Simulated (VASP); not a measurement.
# Cu (Fm-3m) in VASP: single point with LDA

Aim: the single point of Cu with LDA.

All numbers are computed with VASP 6.6.1; they aren't measurements. Logs are shortened: lines on timing, memory, paths and dates and some standing lists are left out, and cuts for length are marked.

## (1) The cell of the first run

Symmetry: Fm-3m, No. 225, cubic system. The conventional cell has a = 3.515 Å, b = 3.515 Å, c = 3.515 Å, α = 90.00°, β = 90.00°, γ = 90.00°. Cu (site symmetry m-3m) has 12 Cu at 2.49 Å within 3.3 Å.

## (2) Single point, LDA

File INCAR:

```
SYSTEM = Cu
  PREC = Accurate
  ENCUT = 600
  EDIFF = 1E-6
  ISMEAR = -1
  SIGMA = 0.1
  LREAL = .False.
  LASPH = .True.
  NELM = 120
  ALGO = Normal
  ISIF = 2
  LWAVE = .False.
  LCHARG = .False.
  NBANDS = 12
  GGA_COMPAT = .False.
```

File KPOINTS:

```
Automatic mesh
0
Gamma
  11 11 11
  0 0 0
```

File POSCAR:

```
Cu
1.0
    0.0000000000      1.7576187961      1.7576187961
    1.7576187961      0.0000000000      1.7576187961
    1.7576187961      1.7576187961      0.0000000000
Cu
1
Direct
    0.0000000000      0.0000000000      0.0000000000
```

Potentials or basis: VASP PAW LDA potentials, release 64 (Cu).

The run is started by

```
$ cat potpaw_LDA.64/Cu/POTCAR > POTCAR
$ mpirun -np 1 vasp_std > vasp.out
```

OUTCAR:

```text
SYSTEM = Cu
   PREC = Accurate
   ENCUT = 600
   EDIFF = 1E-6
   ISMEAR = -1
   LREAL = .False.
   LASPH = .True.
   NELM = 120
   ISIF = 2

 ion  position               nearest neighbor table
   1  0.000  0.000  0.000-

  LATTYP: Found a face centered cubic cell.
 ALAT       =     3.5152375922

  Lattice vectors:

 A1 = (   0.0000000000,   1.7576187961,   1.7576187961)
 A2 = (   1.7576187961,   0.0000000000,   1.7576187961)
 A3 = (   1.7576187961,   1.7576187961,   0.0000000000)

Analysis of symmetry for initial positions (statically):
=====================================================================
 Subroutine PRICEL returns:
 Original cell was already a primitive cell.

 Routine SETGRP: Setting up the symmetry group for a
 face centered cubic supercell.

 Subroutine GETGRP returns: Found 48 space group operations
 (whereof 48 operations were pure point group operations)
 out of a pool of 48 trial point group operations.

The static configuration has the point symmetry O_h .

Analysis of symmetry for dynamics (positions and initial velocities):
=====================================================================
 Subroutine PRICEL returns:
 Original cell was already a primitive cell.

 Routine SETGRP: Setting up the symmetry group for a
 face centered cubic supercell.

 Subroutine GETGRP returns: Found 48 space group operations
 (whereof 48 operations were pure point group operations)
 out of a pool of 48 trial point group operations.

The dynamic configuration has the point symmetry O_h .

 Subroutine INISYM returns: Found 48 space group operations
 (whereof 48 operations are pure point group operations),
 and found     1 'primitive' translations

----------------------------------------------------------------------------------------

                                     Primitive cell

  volume of cell :      10.8594

  direct lattice vectors                    reciprocal lattice vectors
     0.000000000  1.757618796  1.757618796    -0.284475793  0.284475793  0.284475793
     1.757618796  0.000000000  1.757618796     0.284475793 -0.284475793  0.284475793
     1.757618796  1.757618796  0.000000000     0.284475793  0.284475793 -0.284475793

  length of vectors
     2.485648339  2.485648339  2.485648339     0.492726526  0.492726526  0.492726526

  position of ions in fractional coordinates (direct lattice)
     0.000000000  0.000000000  0.000000000

  ion indices of the primitive-cell ions
   primitive index   ion index
[... 73 lines left out ...]
   EDIFF  = 0.1E-05   stopping-criterion for ELM
   LREAL  =      F    real-space projection
   EDIFFG = 0.1E-04   stopping-criterion for IOM
   NSW    =      0    number of steps for IOM
   IBRION =     -1    ionic relax: 0-MD 1-quasi-New 2-CG
   NFREE  =      0    steps in history (QN), initial steepest desc. (CG)
   ISIF   =      2    stress and relaxation
   ISYM   =      2    0-nonsym 1-usesym 2-fastsym
   POTIM  = 0.5000    time-step for ionic-motion
   TEBEG  =    0.0;   TEEND  =   0.0 temperature during run
   PSTRESS=    0.0 pullay stress
   NELECT =      11.0000    total number of electrons
   NUPDOWN=      -1.0000    fix difference up-down
   EMIN   =  10.00;   EMAX   =-10.00  energy-range for DOS
   EFERMI =   0.00;   METHOD = LEGACY
   ISMEAR =    -1;   SIGMA  =   0.10  broadening in eV -4-tet -1-fermi 0-gaus
   EFERMI_NEDOS =   21; number of points for ismear=-14 and -15
   IALGO  =     38    algorithm
   IMIX   =      4    mixing-type and parameters
     AMIX     =   0.40;   BMIX     =  1.00
     AMIX_MAG =   1.60;   BMIX_MAG =  1.00
  volume/ion in A,a.u.               =      10.86        73.28
  Fermi-wavevector in a.u.,A,eV,Ry     =   1.644136  3.106966 36.779034  2.703183
  Thomas-Fermi vector in A             =   2.734153
   LORBIT       =      0    0 simple, 1 ext, 2 COOP (PROOUT), +10 PAW based schemes
   GGA     = CA    functional components
   LHFCALC =     F    Hartree Fock is set to
   AEXX    =    0.0000 exact exchange contribution
   IVDW    =     0    specifies the selected vdW correction
   LEPSILON=     F    determine dielectric tensor
   LRPA    =     F    only Hartree local field effects (RPA)
 non-spin polarized calculation
  energy-cutoff  :      600.00
  volume of cell :       10.86
 maximum number of plane-waves:       375
   NGX =  9   NGY =  9   NGZ =  9

 number of electron      10.9999996 magnetization

 Free energy of the ion-electron system (eV)
  ---------------------------------------------------
  ext. energy  EPLUGINS =         0.00000000
  ---------------------------------------------------
  free energy    TOTEN  =        -4.71708897 eV

  energy without entropy =       -4.71034625  energy(sigma->0) =       -4.71371761

 E-fermi :   8.5229     XC(G=0): -13.6011

 val. band max:        8.4032434766   @ k =   0.4545   0.2727   0.0000
 cond. band min:       8.6087106457   @ k =   0.4545   0.3636   0.0000
 fundamental gap:      0.2054671691
 Fermi energy:         8.5228860777

 k-point     1 :       0.0000    0.0000    0.0000
  band No.  band energies     occupation
      1      -1.5671      2.00000
      2       5.0887      2.00000
      3       5.0887      2.00000
      4       5.0887      2.00000
      5       6.0421      2.00000
      6       6.0421      2.00000
      7      31.7809      0.00000
      8      34.9227      0.00000
      9      34.9227      0.00000
     10      34.9227      0.00000
     11      37.5435      0.00000
     12      37.5435      0.00000
[... 331 lines left out ...]
 k-point    24 :      -0.1818    0.1818    0.0000
  band No.  band energies     occupation
      1       1.5089      2.00000
      2       4.5615      2.00000
      3       5.1571      2.00000
      4       5.6506      2.00000
      5       5.6721      2.00000
      6       6.7636      2.00000
      7      22.5085      0.00000
      8      23.3262      0.00000
      9      33.6117      0.00000
     10      34.0812      0.00000
     11      36.8288      0.00000
     12      39.2606      0.00000

 [... further k-points ...]
[... 5 lines left out ...]
  --------------------------------------------------------------------------------------
  -------------------------------------------------------------------------------------
  Total        0.0801484      0.0801484      0.0801484      0.0000000      0.0000000     -0.0000000
  in kB       11.8249995     11.8249995     11.8249995      0.0000000      0.0000000     -0.0000000
  external PRESSURE =      11.8249995 kB  Pullay stress =       0.0000000 kB

 VOLUME and BASIS-vectors are now :
 -----------------------------------------------------------------------------
  energy-cutoff  :      600.00
  volume of cell :       10.86
      direct lattice vectors                 reciprocal lattice vectors
     0.000000000  1.757618796  1.757618796    -0.284475793  0.284475793  0.284475793
     1.757618796  0.000000000  1.757618796     0.284475793 -0.284475793  0.284475793
     1.757618796  1.757618796  0.000000000     0.284475793  0.284475793 -0.284475793

 POSITION                                       TOTAL-FORCE (eV/Angst)
 -----------------------------------------------------------------------------------
      0.00000      0.00000      0.00000         0.000000      0.000000     -0.000000
 -----------------------------------------------------------------------------------
    total drift:                                0.000000      0.000000      0.000000

  FREE ENERGIE OF THE ION-ELECTRON SYSTEM (eV)
  ---------------------------------------------------
  free  energy   TOTEN  =        -4.7170889704 eV

  energy  without entropy=       -4.7103462474  energy(sigma->0) =       -4.71371761
```

OSZICAR:

```text
N       E                     dE             d eps       ncg     rms          rms(c)
DAV:   1     0.438976904799E+02    0.43898E+02   -0.60383E+03  1536   0.183E+03
DAV:   2    -0.419935823478E+01   -0.48097E+02   -0.44769E+02  1400   0.227E+02
DAV:   3    -0.573010971575E+01   -0.15308E+01   -0.14751E+01  1556   0.429E+01
DAV:   4    -0.573967921488E+01   -0.95695E-02   -0.95678E-02  1584   0.301E+00
DAV:   5    -0.573976289844E+01   -0.83684E-04   -0.83680E-04  1556   0.288E-01    0.807E+00
DAV:   6    -0.508880316278E+01    0.65096E+00   -0.14804E+01  1624   0.776E+01    0.370E+00
DAV:   7    -0.473507252047E+01    0.35373E+00   -0.21991E+00  1608   0.299E+01    0.639E-01
DAV:   8    -0.471861662467E+01    0.16456E-01   -0.62181E-03  1648   0.106E+00    0.283E-01
DAV:   9    -0.471707506584E+01    0.15416E-02   -0.70979E-03  1672   0.149E+00    0.138E-02
DAV:  10    -0.471708700763E+01   -0.11942E-04   -0.23552E-05  1520   0.648E-02    0.512E-03
DAV:  11    -0.471708897015E+01   -0.19625E-05   -0.54987E-07  1176   0.120E-02    0.493E-04
DAV:  12    -0.471708897036E+01   -0.21146E-09   -0.64972E-08   828   0.280E-03
   1 F= -.47170890E+01 E0= -.47137176E+01  d E =-.674272E-02
```

stdout:

```text
POSCAR found type information on POSCAR Cu
 POSCAR found :  1 types and       1 ions
 scaLAPACK will be used
 LDA part: xc-table for (Slater(with rela. corr.)+CA(PZ))
 , standard interpolation
 POSCAR, INCAR and KPOINTS ok, starting setup
 FFT: planning ... GRIDC
 FFT: planning ... GRID_SOFT
 FFT: planning ... GRID
 WAVECAR not read
 entering main loop
```

It took 6.8 s on 1 thread of Intel Xeon 8481C, shared host; peak memory 0.12 GiB.

Results:

```yaml
Free_energy: -4.7171 eV
Pressure: 1.2 GPa
Band_gap_on_the_k_mesh: zero (an odd number of electrons rules out a gap without spin polarisation)
```

The gap in the log of VASP goes by the Fermi energy; the results here count the filled bands.